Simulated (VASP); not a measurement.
Write the native input for VASP 6.6.1 that does the following.

| Property | Result |
| --- | --- |
| Task | single point |
| Functional | PBE |
| Potentials or basis | VASP PAW PBE potentials, release 64 (Si, C) |
| Cutoff | 600 eV |
| k mesh | 7 × 7 × 4 |
| Occupations | gaussian, width 0.02 eV |
| Spin | no spin polarisation |
| Dipole correction | no |
| Further INCAR settings | ALGO = Normal; EDIFF = 1e-06; NBANDS = 16 |

The structure of SiC lies in POSCAR:

```
SiC
1.0
    3.0760000000      0.0000000000      0.0000000000
   -1.5380000000      2.6638941400      0.0000000000
    0.0000000000      0.0000000000      5.0480000000
Si C
2 2
Direct
    0.3333333333      0.6666666667      0.0000000000
    0.6666666667      0.3333333333      0.5000000000
    0.3333333333      0.6666666667      0.3850000000
    0.6666666667      0.3333333333      0.8850000000
```

One way to write it, as run:

INCAR

```
  PREC = Accurate
  ENCUT = 600
  EDIFF = 1E-6
  ISMEAR = 0
  SIGMA = 0.02
  LREAL = False
  LASPH = True
  NELM = 120
  ALGO = Normal
  ISIF = 2
  LWAVE = False
  LCHARG = False
  GGA = PE
  NBANDS = 16
  GGA_COMPAT = False
```

KPOINTS

```
Automatic mesh
0
Gamma
  7 7 4
```

Potentials or basis: VASP PAW PBE potentials, release 64 (Si, C).

Command:

```sh
$ cat potpaw_PBE.64/Si/POTCAR potpaw_PBE.64/C/POTCAR > POTCAR
$ mpirun -np 1 vasp_std > vasp.out
```

Results of the run:

```json
{"Pressure": "3.5 GPa", "Largest force": "0.749 eV/Å", "Band gap on the k mesh": "2.63 eV (least direct gap 4.13 eV)"}
```

Caveat: the cell stands under pressure.

Run time: 12 s on 1 thread of Intel(R) Xeon(R) Processor (Emerald Rapids), with other jobs on the host, peak memory 0.17 GiB.
